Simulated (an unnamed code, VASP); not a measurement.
# MgI2: VASP beside the unnamed code

Contents of POSCAR:

```
MgI2
1.0
    4.1566377955      0.0000000000      0.0000000000
   -2.0783188977      3.5997539252      0.0000000000
    0.0000000000      0.0000000000      6.8756120274
Mg I
1 2
Direct
    0.0000000000      0.0000000000      0.0000000000
    0.3333333333      0.6666666667      0.2425739793
    0.6666666667      0.3333333333      0.7574260207
```

Contents of INCAR.step1:

```
SYSTEM = MgI2
ALGO = Normal
EDIFF = 1E-5
ENCUT = 520
GGA = PE
ISIF = 2
ISMEAR = 0
LASPH = .TRUE.
LCHARG = .FALSE.
LREAL = .FALSE.
LWAVE = .TRUE.
NBANDS = 15
NELM = 100
PREC = Accurate
SIGMA = 0.01
```

Contents of INCAR.step2:

```
SYSTEM = MgI2
AEXX = 0.75
ALGO = Normal
EDIFF = 1E-7
ENCUT = 520
GGA = PE
HFSCREEN = 0.3
ISIF = 2
ISMEAR = 0
ISTART = 1
LASPH = .TRUE.
LCHARG = .FALSE.
LHFCALC = .TRUE.
LREAL = .FALSE.
LWAVE = .FALSE.
NBANDS = 15
NELM = 100
PREC = Accurate
PRECFOCK = Normal
SIGMA = 0.01
```

The input KPOINTS:

```
k-points
0
G
  6 6 2
  0 0 0
```

Input for the unnamed code:

```yaml
crystal:
  lattice:
    - [4.1566377955, 0.0, 0.0]
    - [-2.0783188977, 3.5997539252, 0.0]
    - [0.0, 0.0, 6.8756120274]
  atoms:
    - { symbol: Mg, position: [0.0, 0.0, 0.0] }
    - { symbol: I, position: [0.3333333333, 0.6666666667, 0.2425739793] }
    - { symbol: I, position: [0.6666666667, 0.3333333333, 0.7574260207] }
kpoints:
  mp_grid: { grid: [6, 6, 2] }
hamiltonian:
  xc: { exchange: pbe, correlation: pbe, exx: { coeff: 0.75, omega: 0.3 } }
scf:
  occupations: { method: fixed }
  n_extra_bands: 4
output:
  forces: true
  stress: true
  eigenvalues: true
```

Alike in both runs: task single point; functional PBE-based screened hybrid with a share of 0.75 of exact exchange and HFSCREEN = 0.3; k mesh 6 × 6 × 2; no spin polarisation.

|  | VASP | unnamed code |
| --- | --- | --- |
| version | VASP 6.6.1 | unnamed code |
| potentials or method | VASP PAW PBE potentials, release 64 (Mg, I) | plane waves |
| plane-wave cutoff (eV) | 520 | 420 |
| occupations | gaussian, width 0.01 eV | fixed |
| valence electrons in the cell | 16 | 44 |

|  | VASP | unnamed code | unnamed code less VASP |
| --- | --- | --- | --- |
| gap on the k mesh at the Fermi level (eV) | 5.83 | 5.88 | +0.047 |
| pressure (GPa) | -1.0 | -0.7 | +0.29 |
| rms of the force components (eV/Å) | 0.155 | 0.134 | -0.0207 |

VASP's potentials were made for PBE, not for PBE-based screened hybrid. Atom by atom the forces differ by 0.021 eV/Å (rms over components). VASP's potentials hold 16 valence electrons a cell and the unnamed code's 44, so a difference there can come from the potentials and not from the codes. The unnamed code's warnings: stress exchange threshold loose, stress scf threshold loose.

The k mesh is coarse, so the values compare programs but aren't converged. Spin-orbit coupling is off throughout.

Run times:

- unnamed code: 42 s of wall time on 4 threads of an Arm Neoverse N1, started by `dft run input.yaml --threads 4 --pin off --max-ram 3686MiB --backend cpu --events-out ev --progress --plain --runs-dir out`.

Each run was timed once on a host shared with other jobs, which can slow it. A time includes anything else that the run computed. The unnamed code was a development build. These times show the scale of the cost.
